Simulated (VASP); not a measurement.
Crystal: Al2O3.

```xyz
5
Lattice="3.0175 0.0000 0.0000 -1.5087 2.6132 0.0000 0.0000 0.0000 7.5746" Properties=species:S:1:pos:R:3 pbc="T T T"
Al    0.0000    0.0000    2.1054
Al    0.0000    0.0000    5.4693
O     0.0000    1.7421    1.5108
O     1.5087    0.8711    6.0638
O     0.0000    0.0000    3.7873
```

```yaml
Program: VASP 6.6.1
Task: relaxation of cell and atoms
Functional: LDA
Potentials_or_basis: VASP PAW LDA potentials, release 64 (Al, O)
Cutoff: 600 eV
k_mesh: 12 × 12 × 4
Occupations: gaussian, width 0.01 eV
Spin: no spin polarisation
```

At the start: pressure -7.8 GPa; volume 11.95 Å³/atom.

How do energy, volume and symmetry change on relaxing?

Over 22 steps the energy falls by 15.6 meV/atom and the volume is 11.08 Å³/atom (-7.2 %); space group P-3m1 (No. 164, to 0.1 Å) before and after.

The path:
```csv
step,energy change (eV),largest force (eV/Å),pressure (GPa),volume (Å³)
1,0.0000,0.4309,-7.81,59.73
2,-0.0017,0.6552,8.79,54.84
3,-0.0698,0.2540,-0.14,57.19
4,-0.0641,0.5765,-0.15,56.93
5,-0.0719,0.0945,-0.17,57.10
6,-0.0725,0.0535,-0.06,57.00
7,-0.0726,0.0410,0.03,56.93
8,-0.0729,0.0383,-0.08,56.91
9,-0.0737,0.0288,-0.41,56.84
10,-0.0743,0.0680,-1.08,56.71
11,-0.0744,0.0685,-1.07,56.69
12,-0.0746,0.0678,-1.05,56.65
13,-0.0750,0.0666,-1.00,56.57
14,-0.0757,0.0637,-0.89,56.41
15,-0.0767,0.0591,-0.69,56.10
16,-0.0773,0.1141,-0.23,55.46
17,-0.0774,0.1031,-0.34,55.59
18,-0.0778,0.0196,-0.20,55.50
19,-0.0778,0.0174,-0.15,55.46
20,-0.0778,0.0153,-0.14,55.46
21,-0.0778,0.0052,-0.05,55.44
22,-0.0778,0.0016,0.00,55.42
```

Final structure:
```xyz
5
Lattice="2.9653 0.0000 0.0000 -1.4827 2.5680 0.0000 0.0000 0.0000 7.2780" Properties=species:S:1:pos:R:3 pbc="T T T"
Al    0.0000    0.0000    1.9760
Al    0.0000    0.0000    5.3020
O     0.0000    1.7120    1.3931
O     1.4827    0.8560    5.8849
O     0.0000    0.0000    3.6390
```

A run of the LDA cell relaxation behind this (5 atoms in its input) took 7.8 min on one MPI rank of Intel Xeon Platinum 8259CL (Skylake/Cascade Lake). Command: `mpirun -np 1 vasp_std > vasp.out`. The host was shared, so the time is rough.
